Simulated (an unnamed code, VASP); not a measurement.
Two plane-wave programs on Ni

Contents of INCAR:

```
  PREC = Accurate
  ENCUT = 520
  EDIFF = 1E-6
  ISMEAR = -1
  SIGMA = 0.05
  LREAL = False
  LASPH = True
  NELM = 150
  ALGO = Normal
  ISIF = 2
  LWAVE = False
  LCHARG = True
  ISPIN = 2
  MAGMOM = 0.629 0.629
  LORBIT = 11
  LMAXMIX = 4
  LELF = True
  LVHAR = True
  NBANDS = 21
```

Contents of KPOINTS:

```
regular mesh
0
Gamma
  17 17 9
```

The input POSCAR:

```
Ni
1.0
    2.3165443457      0.0000000000      0.0000000000
   -1.1582721728      2.0061862524      0.0000000000
    0.0000000000      0.0000000000      3.8070422023
Ni
2
Direct
    0.3333333333      0.6666666667      0.2500000000
    0.6666666667      0.3333333333      0.7500000000
```

Input for the unnamed code:

```yaml
crystal:
  lattice:
    - [2.3165443457, 0.0, 0.0]
    - [-1.1582721728, 2.0061862524, 0.0]
    - [0.0, 0.0, 3.8070422023]
  atoms:
    - { symbol: Ni, position: [0.3333333333, 0.6666666667, 0.25], spin: 0.629 }
    - { symbol: Ni, position: [0.6666666667, 0.3333333333, 0.75], spin: 0.629 }
hamiltonian:
  xc: lda
  pseudopotentials:
    kind: paw
    paw:
      Ni: "pseudopotentials/Ni.paw"
basis:
  ecutwfc: 420
  fft_grid_basis: typed
kpoints:
  mp_grid: { grid: [17, 17, 9], shift: [0, 0, 0] }
magnetization:
  spin_polarized: true
scf:
  occupations: { method: fermi_dirac, width: 0.05 }
  lower_state_search: "off"
output:
  stress: true
  write_density: true
  write_potential: true
  elf: true
  volumetric_format: npy
```

Alike in both runs: task single point; functional LDA; k mesh 17 × 17 × 9; occupations fermi-dirac, width 0.05 eV; collinear spin.

|  | VASP | unnamed code |
| --- | --- | --- |
| version | VASP 6.6.1 | unnamed code |
| potentials or method | VASP PAW LDA potentials, release 64 (Ni) | plane waves (420 eV) with PAW, scalar-relativistic |
| plane-wave cutoff (eV) | 520 | 420 |
| valence electrons in the cell | 20 | 36 |

The unnamed code gave:

- net moment per atom (μB): 0.56
- size of the moment on the site where the two differ most (μB): 0.58

Task: Which values does VASP return?

Result: net moment per atom (μB): 0.54; size of the moment on the site where the two differ most (μB): 0.53.

The unnamed code warns that its potentials were made for another functional, while VASP's fit it. LDA's correlation is that of Perdew and Zunger in VASP and of Perdew and Wang (1992) in the unnamed code. Site moments also hang on the region over which each program counts them. VASP's potentials hold 20 valence electrons a cell and the unnamed code's 36, so a difference there can come from the potentials and not from the codes.

How long it took:

|  | unnamed code | VASP |
| --- | --- | --- |
| wall time | 6 s | not given |
| run on | 2 threads | 1 core |
| processor | Intel Xeon 6975P-C (Granite Rapids) | AMD EPYC 9R45 (Zen 5) |
| launch command | `dft run input.yaml --threads 2 --pin off --max-ram 5120MiB --backend cpu --events-out ev --progress --plain --runs-dir out` | `mpirun -np 1 vasp_std > vasp.out` |

Each time is that of a single run on a host shared with other jobs, which can slow it. A run may also have computed things that aren't shown. The unnamed code was a development build.
